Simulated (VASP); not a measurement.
# BeSe (F-43m) in VASP: notebook

Runs on BeSe. Level: PBE. Tasks: single point, relaxation of volume and atoms at fixed shape.

Everything below comes from runs of VASP 6.6.1. Logs are shortened: lines on timing, memory, paths and dates and some standing lists are left out, and cuts for length are marked.

### 1 The cell of the first run

Symmetry: F-43m, No. 216, cubic system. The conventional cell has a = 5.181 Å, b = 5.181 Å, c = 5.181 Å, α = 90.00°, β = 90.00°, γ = 90.00°. Be (site symmetry -43m) has 4 Se at 2.24 Å within 3.0 Å. Se (site symmetry -43m) has 4 Be at 2.24 Å within 3.0 Å.

### 2 Single point, PBE

INCAR reads:

```
ALGO = Normal
EDIFF = 1E-6
ENCUT = 600
GGA = PE
GGA_COMPAT = False
ISIF = 2
ISMEAR = 0
LASPH = True
LCHARG = False
LREAL = False
LWAVE = False
NBANDS = 11
NELM = 120
PREC = Accurate
SIGMA = 0.02
```

KPOINTS reads:

```
k-points
0
Gamma
  5 5 5
```

POSCAR reads:

```
BeSe
1.0
    0.0000000000      2.5903092142      2.5903092142
    2.5903092142      0.0000000000      2.5903092142
    2.5903092142      2.5903092142      0.0000000000
Be Se
1 1
Direct
    0.0000000000      0.0000000000      0.0000000000
    0.2500000000      0.2500000000      0.2500000000
```

Potentials or basis: VASP PAW PBE potentials, release 64 (Be, Se).

Started as:

```console
$ cat potpaw_PBE.64/Be/POTCAR potpaw_PBE.64/Se/POTCAR > POTCAR
$ mpirun -np 1 vasp_std > vasp.out
```

OUTCAR:

```text
EDIFF = 1E-6
   ENCUT = 600
   GGA = PE
   ISIF = 2
   ISMEAR = 0
   LASPH = True
   LREAL = False
   NELM = 120
   PREC = Accurate

 ion  position               nearest neighbor table
   1  0.000  0.000  0.000-   2 2.24   2 2.24   2 2.24   2 2.24
   2  0.250  0.250  0.250-   1 2.24   1 2.24   1 2.24   1 2.24

  LATTYP: Found a face centered cubic cell.
 ALAT       =     5.1806184284

  Lattice vectors:

 A1 = (   0.0000000000,   2.5903092142,   2.5903092142)
 A2 = (   2.5903092142,   0.0000000000,   2.5903092142)
 A3 = (   2.5903092142,   2.5903092142,   0.0000000000)

Analysis of symmetry for initial positions (statically):
=====================================================================
 Subroutine PRICEL returns:
 Original cell was already a primitive cell.

 Routine SETGRP: Setting up the symmetry group for a
 face centered cubic supercell.

 Subroutine GETGRP returns: Found 24 space group operations
 (whereof 24 operations were pure point group operations)
 out of a pool of 48 trial point group operations.

The static configuration has the point symmetry T_d .

Analysis of symmetry for dynamics (positions and initial velocities):
=====================================================================
 Subroutine PRICEL returns:
 Original cell was already a primitive cell.

 Routine SETGRP: Setting up the symmetry group for a
 face centered cubic supercell.

 Subroutine GETGRP returns: Found 24 space group operations
 (whereof 24 operations were pure point group operations)
 out of a pool of 48 trial point group operations.

The dynamic configuration has the point symmetry T_d .

 Subroutine INISYM returns: Found 24 space group operations
 (whereof 24 operations are pure point group operations),
 and found     1 'primitive' translations

----------------------------------------------------------------------------------------

                                     Primitive cell

  volume of cell :      34.7604

  direct lattice vectors                    reciprocal lattice vectors
     0.000000000  2.590309214  2.590309214    -0.193027148  0.193027148  0.193027148
     2.590309214  0.000000000  2.590309214     0.193027148 -0.193027148  0.193027148
     2.590309214  2.590309214  0.000000000     0.193027148  0.193027148 -0.193027148

  length of vectors
     3.663250421  3.663250421  3.663250421     0.334332828  0.334332828  0.334332828

  position of ions in fractional coordinates (direct lattice)
     0.000000000  0.000000000  0.000000000
     0.250000000  0.250000000  0.250000000

  ion indices of the primitive-cell ions
   primitive index   ion index
                 1           1
                 2           2

----------------------------------------------------------------------------------------

 KPOINTS: k-points

Automatic generation of k-mesh.
 Grid dimensions read from file:
 generate k-points for:    5    5    5

 Generating k-lattice:

  Cartesian coordinates                     Fractional coordinates (reciprocal lattice)
    -0.038605430  0.038605430  0.038605430     0.200000000  0.000000000  0.000000000
     0.038605430 -0.038605430  0.038605430     0.000000000  0.200000000  0.000000000
     0.038605430  0.038605430 -0.038605430     0.000000000  0.000000000  0.200000000

  Length of vectors
     0.066866566  0.066866566  0.066866566

  Shift w.r.t. Gamma in fractional coordinates (k-lattice)
     0.000000000  0.000000000  0.000000000

 Subroutine IBZKPT returns following result:
 ===========================================

 Found     10 irreducible k-points:

 Following reciprocal coordinates:
            Coordinates               Weight
  0.000000  0.000000  0.000000      1.000000
  0.200000  0.000000  0.000000      8.000000
  0.400000  0.000000  0.000000      8.000000
  0.200000  0.200000  0.000000      6.000000
  0.400000  0.200000  0.000000     24.000000
 -0.400000  0.200000  0.000000     24.000000
 -0.200000  0.200000  0.000000     12.000000
  0.400000  0.400000  0.000000      6.000000
 -0.400000  0.400000  0.000000     12.000000
 -0.400000  0.400000  0.200000     24.000000
   k-points           NKPTS =     10   k-points in BZ     NKDIM =     10   number of bands    NBANDS=     11
   number of dos      NEDOS =    301   number of ions     NIONS =      2
   total plane-waves  NPLWV =  27000
   dimension x,y,z NGX =    30 NGY =   30 NGZ =   30
   dimension x,y,z NGXF=    60 NGYF=   60 NGZF=   60
   ions per type =               1   1
   NGX,Y,Z   is equivalent  to a cutoff of  13.61, 13.61, 13.61 a.u.
   NGXF,Y,Z  is equivalent  to a cutoff of  27.23, 27.23, 27.23 a.u.
 SYSTEM =  unknown system
   PREC   = accura    normal or accurate (medium, high low for compatibility)
   ISTART =      0    job   : 0-new  1-cont  2-samecut
   ICHARG =      2    charge: 1-file 2-atom 10-const
   ISPIN  =      1    spin polarized calculation?
   LNONCOLLINEAR =      F non collinear calculations
   LSORBIT =      F    spin-orbit coupling
   LASPH  =      T    aspherical Exc in radial PAW
   ENCUT  =  600.0 eV  44.10 Ry    6.64 a.u.   7.32  7.32  7.32*2*pi/ulx,y,z
   NELM   =    120;   NELMIN=  2; NELMDL= -5     # of ELM steps
   EDIFF  = 0.1E-05   stopping-criterion for ELM
   LREAL  =      F    real-space projection
   EDIFFG = 0.1E-04   stopping-criterion for IOM
   NSW    =      0    number of steps for IOM
   IBRION =     -1    ionic relax: 0-MD 1-quasi-New 2-CG
   NFREE  =      0    steps in history (QN), initial steepest desc. (CG)
   ISIF   =      2    stress and relaxation
   ISYM   =      2    0-nonsym 1-usesym 2-fastsym
   POTIM  = 0.5000    time-step for ionic-motion
   TEBEG  =    0.0;   TEEND  =   0.0 temperature during run
   PSTRESS=    0.0 pullay stress
   NELECT =       8.0000    total number of electrons
   NUPDOWN=      -1.0000    fix difference up-down
   EMIN   =  10.00;   EMAX   =-10.00  energy-range for DOS
   EFERMI =   0.00;   METHOD = LEGACY
   ISMEAR =     0;   SIGMA  =   0.02  broadening in eV -4-tet -1-fermi 0-gaus
   EFERMI_NEDOS =   21; number of points for ismear=-14 and -15
   IALGO  =     38    algorithm
   IMIX   =      4    mixing-type and parameters
     AMIX     =   0.40;   BMIX     =  1.00
     AMIX_MAG =   1.60;   BMIX_MAG =  1.00
  volume/ion in A,a.u.               =      17.38       117.29
  Fermi-wavevector in a.u.,A,eV,Ry     =   1.003252  1.895871 13.694453  1.006514
  Thomas-Fermi vector in A             =   2.135791
   LORBIT       =      0    0 simple, 1 ext, 2 COOP (PROOUT), +10 PAW based schemes
   GGA     = PE    functional components
   LHFCALC =     F    Hartree Fock is set to
   AEXX    =    0.0000 exact exchange contribution
   IVDW    =     0    specifies the selected vdW correction
   LEPSILON=     F    determine dielectric tensor
   LRPA    =     F    only Hartree local field effects (RPA)
 non-spin polarized calculation
 Gauss-broadening in eV      SIGMA  =   0.02
  energy-cutoff  :      600.00
  volume of cell :       34.76
 maximum number of plane-waves:      1211
 NGX is ok and might be reduce to    30

 number of electron       8.0000000 magnetization

 Free energy of the ion-electron system (eV)
  ---------------------------------------------------
  ext. energy  EPLUGINS =         0.00000000
  ---------------------------------------------------
  free energy    TOTEN  =        -8.84413292 eV

  energy without entropy =       -8.84413292  energy(sigma->0) =       -8.84413292

 E-fermi :   3.3072     XC(G=0):  -9.3410

 val. band max:        3.1667148298   @ k =   0.0000   0.0000   0.0000
 cond. band min:       6.0660604280   @ k =   0.4000   0.4000   0.0000
 fundamental gap:      2.8993455982
 Fermi energy:         3.3071755241

 k-point     1 :       0.0000    0.0000    0.0000
  band No.  band energies     occupation
      1     -10.4966      2.00000
      2       3.1667      2.00000
      3       3.1667      2.00000
      4       3.1667      2.00000
      5       7.3754      0.00000
      6       8.1737      0.00000
      7       8.1737      0.00000
      8       8.1737      0.00000
      9      15.0757      0.00000
     10      15.6155      0.00000
     11      15.6155      0.00000

 k-point     2 :       0.2000    0.0000    0.0000
  band No.  band energies     occupation
      1     -10.1297      2.00000
      2       0.6360      2.00000
      3       2.7239      2.00000
      4       2.7239      2.00000
      5       7.6231      0.00000
      6       8.8677      0.00000
      7       8.8677      0.00000
      8      10.5060      0.00000
      9      14.3406      0.00000
     10      14.3406      0.00000
     11      15.2538      0.00000

 k-point     3 :       0.4000    0.0000    0.0000
  band No.  band energies     occupation
      1      -9.3683      2.00000
      2      -1.9965      2.00000
      3       2.1964      2.00000
      4       2.1964      2.00000
      5       7.4501      0.00000
      6       9.1597      0.00000
      7       9.1597      0.00000
      8      12.9646      0.00000
      9      15.6481      0.00000
     10      16.0093      0.00000
     11      16.0093      0.00000

 k-point     4 :       0.2000    0.2000    0.0000
  band No.  band energies     occupation
      1     -10.0072      2.00000
      2       0.9787      2.00000
      3       1.9645      2.00000
      4       1.9645      2.00000
      5       7.2520      0.00000
      6       9.2260      0.00000
      7      10.2365      0.00000
      8      10.2365      0.00000
      9      12.6237      0.00000
     10      16.4340      0.00000
     11      16.6860      0.00000

 k-point     5 :       0.4000    0.2000    0.0000
  band No.  band energies     occupation
      1      -9.3545      2.00000
      2      -1.1489      2.00000
      3       1.1335      2.00000
      4       1.4455      2.00000
      5       7.4465      0.00000
      6       9.8110      0.00000
      7      10.4400      0.00000
      8      11.0401      0.00000
      9      15.4830      0.00000
     10      16.8353      0.00000
     11      17.4815      0.00000

 k-point     6 :      -0.4000    0.2000    0.0000
  band No.  band energies     occupation
      1      -9.0300      2.00000
      2      -1.9481      2.00000
      3       0.3942      2.00000
      4       1.6881      2.00000
      5       7.8437      0.00000
      6      10.0875      0.00000
      7      10.4735      0.00000
      8      12.9528      0.00000
      9      14.1029      0.00000
     10      15.4460      0.00000
     11      18.1900      0.00000

 k-point     7 :      -0.2000    0.2000    0.0000
  band No.  band energies     occupation
      1      -9.6113      2.00000
      2      -0.6026      2.00000
      3       0.8428      2.00000
      4       2.4688      2.00000
      5       8.4583      0.00000
      6       9.4574      0.00000
      7       9.8378      0.00000
      8      10.8956      0.00000
      9      13.2276      0.00000
     10      15.8722      0.00000
     11      17.0938      0.00000

 k-point     8 :       0.4000    0.4000    0.0000
  band No.  band energies     occupation
      1      -8.9856      2.00000
      2      -1.4074      2.00000
      3       0.7502      2.00000
      4       0.7502      2.00000
      5       6.0661      0.00000
      6       7.6187      0.00000
      7      13.7366      0.00000
      8      13.7366      0.00000
      9      16.0729      0.00000
     10      18.2993      0.00000
     11      18.7526      0.00000

 k-point     9 :      -0.4000    0.4000    0.0000
  band No.  band energies     occupation
      1      -8.7613      2.00000
      2      -1.5247      2.00000
      3      -0.4533      2.00000
      4       0.8618      2.00000
      5       6.6892      0.00000
      6       9.0419      0.00000
      7      13.3103      0.00000
      8      13.5209      0.00000
      9      14.8146      0.00000
     10      16.6967      0.00000
     11      18.6783      0.00000

 k-point    10 :      -0.4000    0.4000    0.2000
  band No.  band energies     occupation
      1      -8.8739      2.00000
      2      -1.3579      2.00000
      3      -0.2819      2.00000
      4       0.6397      2.00000
      5       8.6439      0.00000
      6       9.6748      0.00000
      7      10.1633      0.00000
      8      13.1408      0.00000
      9      14.5573      0.00000
     10      16.5837      0.00000
     11      19.0039      0.00000

------------------------ aborting loop because EDIFF is reached ----------------------------------------

  FORCE on cell =-STRESS in cart. coord.  units (eV):
  Direction    XX          YY          ZZ          XY          YZ          ZX
  --------------------------------------------------------------------------------------
  -------------------------------------------------------------------------------------
  Total        0.0408888      0.0408888      0.0408888     -0.0000000      0.0000000     -0.0000000
  in kB        1.8846466      1.8846466      1.8846466     -0.0000000      0.0000000     -0.0000000
  external PRESSURE =       1.8846466 kB  Pullay stress =       0.0000000 kB

 VOLUME and BASIS-vectors are now :
 -----------------------------------------------------------------------------
  energy-cutoff  :      600.00
  volume of cell :       34.76
      direct lattice vectors                 reciprocal lattice vectors
     0.000000000  2.590309214  2.590309214    -0.193027148  0.193027148  0.193027148
     2.590309214  0.000000000  2.590309214     0.193027148 -0.193027148  0.193027148
     2.590309214  2.590309214  0.000000000     0.193027148  0.193027148 -0.193027148

 POSITION                                       TOTAL-FORCE (eV/Angst)
 -----------------------------------------------------------------------------------
      0.00000      0.00000      0.00000        -0.000000     -0.000000      0.000000
      1.29515      1.29515      1.29515         0.000000      0.000000     -0.000000
 -----------------------------------------------------------------------------------
    total drift:                                0.000000      0.000000      0.000000

  FREE ENERGIE OF THE ION-ELECTRON SYSTEM (eV)
  ---------------------------------------------------
  free  energy   TOTEN  =        -8.8441329238 eV

  energy  without entropy=       -8.8441329238  energy(sigma->0) =       -8.84413292
```

Run time: 5 s. Hardware: 1 thread of AMD EPYC 7R13 (Zen 3), shared host; peak memory 0.13 GiB.

What came out:

```yaml
Free_energy: -8.8441 eV
Pressure: 0.2 GPa
Band_gap_on_the_k_mesh: 2.90 eV (least direct gap 4.21 eV)
```

Levels at points of the mesh, in eV from the valence-band top:
| k point | band 2 | band 3 | band 4 | band 5 | band 6 | band 7 |
| --- | --- | --- | --- | --- | --- | --- |
| (0.00, 0.00, 0.00) | 0.00 | 0.00 | 0.00 | 4.21 | 5.01 | 5.01 |

Caveat: the k points lie up to 0.42 Å⁻¹ apart; an odd mesh through Γ misses points on the zone boundary, where band edges can lie.

### 3 Relaxation of volume and atoms at fixed shape, PBE

This run uses another cell than the first one, of 16.29 Å³/atom.

INCAR reads:

```
SYSTEM = BeSe
ALGO     = Normal         ! electronic algorithm
EDIFF    = 1E-7           ! SCF threshold, eV
EDIFFG   = -0.01          ! ionic threshold
ENCUT    = 600            ! plane-wave cutoff, eV
GGA      = PE             ! functional
GGA_COMPAT= .FALSE.      
IBRION   = 2              ! ionic algorithm
ISIF     = 8              ! what is computed and relaxed
ISMEAR   = 0              ! smearing method
LASPH    = .TRUE.         ! aspherical terms in the spheres
LCHARG   = .FALSE.        ! write CHGCAR
LREAL    = .FALSE.        ! projectors in reciprocal space
LWAVE    = .FALSE.        ! write WAVECAR
NELM     = 120            ! most SCF steps
NELMIN   = 4            
NSW      = 80             ! ionic steps
PREC     = Accurate       ! precision mode
SIGMA    = 0.02           ! smearing width, eV
```

KPOINTS reads:

```
k-points
0
G
  5 5 5
  0 0 0
```

POSCAR reads:

```
BeSe
1.0
    0.0000000000      2.5350000000      2.5350000000
    2.5350000000      0.0000000000      2.5350000000
    2.5350000000      2.5350000000      0.0000000000
Be Se
1 1
Direct
    0.0000000000      0.0000000000      0.0000000000
    0.2500000000      0.2500000000      0.2500000000
```

Potentials or basis: VASP PAW PBE potentials, release 64 (Be, Se).

Started as:

```console
$ cat potpaw_PBE.64/Be/POTCAR potpaw_PBE.64/Se/POTCAR > POTCAR
$ mpirun -np 1 vasp_std > vasp.out
```

Run time: 12 s. Hardware: 1 thread of AMD EPYC 7R13 (Zen 3), shared host; peak memory 0.14 GiB.

It converged, with:

```
Free energy                           : -8.8441 eV
Relaxed volume                        : 17.42 Å³/atom
Relaxed cell                          : a = 3.666 Å, b = 3.666 Å, c = 3.666 Å, α = 60.00°, β = 60.00°, γ = 60.00°
Space group after relaxing (to 0.1 Å) : F-43m (No. 216)
Energy gained by relaxing             : 19.2 meV/atom
Ionic steps                           : 3
Pressure after relaxing               : 0.0 GPa
Band gap on the k mesh                : 2.90 eV (least direct gap 4.19 eV)
```

The path:
| step | energy change (eV) | largest force (eV/Å) | pressure (GPa) | volume (Å³) |
| --- | --- | --- | --- | --- |
| 1 | 0.0000 | 0.0000 | 5.75 | 32.58 |
| 2 | -0.0363 | 0.0000 | -1.18 | 35.42 |
| 3 | -0.0385 | 0.0000 | 0.02 | 34.84 |

Final structure:
```
CELL_PARAMETERS angstrom
0.00000 2.59228 2.59228
2.59228 0.00000 2.59228
2.59228 2.59228 0.00000
ATOMIC_POSITIONS crystal
Be 0.00000 0.00000 0.00000
Se 0.25000 0.25000 0.25000
```

Levels at points of the mesh, in eV from the valence-band top:
| k point | band 2 | band 3 | band 4 | band 5 | band 6 | band 7 |
| --- | --- | --- | --- | --- | --- | --- |
| (0.00, 0.00, 0.00) | 0.00 | 0.00 | 0.00 | 4.19 | 5.01 | 5.01 |

Caveat: the k points lie up to 0.42 Å⁻¹ apart in the final cell; an odd mesh through Γ misses points on the zone boundary, where band edges can lie.
